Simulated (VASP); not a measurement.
A run of VASP 6.6.1 is set up as follows.

The input INCAR:

```
ALGO = Normal ; EDIFF = 1E-6
ENCUT = 520 ; GGA = PE
ISIF = 2 ; ISMEAR = 0
LASPH = True ; LCHARG = False
LREAL = False ; LWAVE = False
NBANDS = 34 ; NELM = 80
PREC = Accurate ; SIGMA = 0.1
```

KPOINTS

```
k-points
0
Gamma
  6 6 4
```

The input POSCAR:

```
Sr2Ge2As
1.0
    5.0308153372      0.0000000000      0.0000000000
   -2.5154076686      4.3568138837      0.0000000000
    0.0000000000      0.0000000000      7.9457964366
Sr Ge As
2 2 1
Direct
    0.3333333333      0.6666666667      0.7005054585
    0.6666666667      0.3333333333      0.2994945415
    0.0000000000      0.0000000000      0.1451830756
    0.0000000000      0.0000000000      0.8548169244
    0.0000000000      0.0000000000      0.5000000000
```

Potentials or basis: VASP PAW PBE potentials, release 64 (Sr_sv, Ge_d, As).

Command:

```bash
$ cat potpaw_PBE.64/Sr_sv/POTCAR potpaw_PBE.64/Ge_d/POTCAR potpaw_PBE.64/As/POTCAR > POTCAR
$ mpirun -np 1 vasp_std > vasp.out
```

Task: Estimate the pressure.

Result: 0.0 GPa.

Task: Estimate the band gap on the k mesh.

Result: Zero (an odd number of electrons rules out a gap without spin polarisation).

Task: Estimate the largest force.

Result: 0.013 eV/Å.

Forces on the atoms (eV/Å):
```
Sr   0.000  0.000 -0.004
Sr   0.000  0.000  0.004
Ge   0.000  0.000 -0.013
Ge   0.000  0.000  0.013
As   0.000  0.000  0.000
```

Caveat: an odd number of electrons without spin polarisation forces a metal; a magnetic or distorted state may lie lower.

Cost: the PBE single point behind this (5 atoms in its input) took 2 min on one MPI rank of Intel Xeon 6975P-C (Granite Rapids). The host was shared, so the time is rough.
